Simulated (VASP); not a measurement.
A run of VASP 6.6.1 is set up as follows.

INCAR

```
  ALGO = Normal
  EDIFF = 1E-6
  ENCUT = 500
  GGA = PE
  GGA_COMPAT = F
  ISIF = 2
  ISMEAR = 0
  LASPH = T
  LCHARG = F
  LREAL = F
  LWAVE = F
  NBANDS = 37
  NELM = 120
  PREC = Accurate
  SIGMA = 0.15
```

KPOINTS

```
k-points
0
Gamma
  3 3 2
```

Contents of POSCAR:

```
InGaSeS4
1.0
    5.0677599466      0.0000000000      0.0000000000
    0.0000000000      5.0677599466      0.0000000000
    0.0000000000      0.0000000000      7.5572564834
In Ga Se S
1 1 1 4
Direct
    0.0000000000      0.0000000000      0.0000000000
    0.5000000000      0.5000000000      0.0000000000
    0.5000000000      0.5000000000      0.5000000000
    0.0000000000      0.0000000000      0.3721444281
    0.0000000000      0.0000000000      0.6278555719
    0.0000000000      0.5000000000      0.0000000000
    0.5000000000      0.0000000000      0.0000000000
```

Potentials or basis: VASP PAW PBE potentials, release 64 (In_d, Ga_d, Se, S).

Run with:

```console
$ cat potpaw_PBE.64/In_d/POTCAR potpaw_PBE.64/Ga_d/POTCAR potpaw_PBE.64/Se/POTCAR potpaw_PBE.64/S/POTCAR > POTCAR
$ mpirun -np 1 vasp_std > vasp.out
```

Predict the pressure.

-0.1 GPa.

Predict the largest force.

0.223 eV/Å.

Forces on the atoms (eV/Å):
```
In   0.000  0.000  0.000
Ga   0.000  0.000  0.000
Se   0.000  0.000  0.000
S    0.000  0.000  0.223
S    0.000  0.000 -0.223
S    0.000  0.000  0.000
S    0.000  0.000  0.000
```

Caveat: the k points lie up to 0.42 Å⁻¹ apart.

Run time: the PBE single point behind this (7 atoms in its input) took 71 s (wall time) on one MPI rank of Intel Xeon (Emerald Rapids). The host was shared, so the time is rough.
